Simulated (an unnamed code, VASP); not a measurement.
# SiC in VASP and in the unnamed code

File INCAR:

```
PREC     = Accurate       # precision mode
ENCUT    = 600            # plane-wave cutoff, eV
EDIFF    = 1E-6           # SCF threshold, eV
ISMEAR   = 0              # smearing method
SIGMA    = 0.1            # smearing width, eV
LREAL    = False          # projectors in reciprocal space
LASPH    = True           # aspherical terms in the spheres
NELM     = 120            # most SCF steps
ALGO     = Normal         # electronic algorithm
ISIF     = 2              # what is computed and relaxed
LWAVE    = False          # write WAVECAR
LCHARG   = False          # write CHGCAR
GGA      = PE             # functional
NBANDS   = 16             # bands
GGA_COMPAT= False
```

Contents of KPOINTS:

```
regular mesh
0
Gamma
  6 4 6
```

POSCAR

```
SiC
1.0
    3.0969278908      0.0000000000      0.0000000000
    0.0000000000      4.3797173765      0.0000000000
    0.0000000000      0.0000000000      3.0969278908
Si C
2 2
Direct
    0.0000000000      0.0000000000      0.0000000000
    0.5000000000      0.5000000000      0.5000023000
    0.5000000000      0.2500000000      0.0000000000
    1.0000000000      0.7500000000      0.5000023000
```

Input for the unnamed code:

```yaml
crystal:
  lattice:
    - [3.0969278908, 0.0, 0.0]
    - [0.0, 4.3797173765, 0.0]
    - [0.0, 0.0, 3.0969278908]
  atoms:
    - { symbol: Si, position: [0.0, 0.0, 0.0] }
    - { symbol: C, position: [0.5, 0.25, 0.0] }
    - { symbol: Si, position: [0.5, 0.5, 0.5000023] }
    - { symbol: C, position: [1.0, 0.75, 0.5000023] }
basis:
  ecutwfc: 420
kpoints:
  mp_grid: { grid: [6, 4, 6] }
hamiltonian:
  xc: pbe
  pseudopotentials: { kind: paw, paw: { folder: soft_1 } }
scf:
  occupations: { method: gaussian, width: 0.1 }
output:
  forces: true
  stress: true
  eigenvalues: true
```

Alike in both runs: task single point; functional PBE; k mesh 6 × 4 × 6; occupations gaussian, width 0.1 eV; no spin polarisation.

|  | VASP | unnamed code |
| --- | --- | --- |
| version | VASP 6.6.1 | unnamed code |
| potentials or method | VASP PAW PBE potentials, release 64 (Si, C) | scalar-relativistic, plane waves, PAW |
| plane-wave cutoff (eV) | 600 | 420 |
| valence electrons in the cell | 16 | 16 |

|  | VASP | unnamed code | unnamed code less VASP |
| --- | --- | --- | --- |
| gap on the k mesh at the Fermi level (eV) | 1.37 | 1.37 | +0.002 |
| least direct gap on the mesh (eV) | 1.37 | 1.37 | +0.002 |

With one functional, cell and mesh, what is left measures potentials, basis and numerics. The unnamed code's warnings: structure snapped to symmetry.

How long it took:

- unnamed code: 0.74 s of wall time on 2 threads of an AMD EPYC 7R13 (Zen 3), started by `dft run input.yaml --threads 2 --pin off --max-ram 22528MiB --backend cpu --events-out ev --progress --plain --runs-dir out`.

Each time is that of a single run on a shared host, so it is rough. A time includes anything else that the run computed. The unnamed code was a development build.
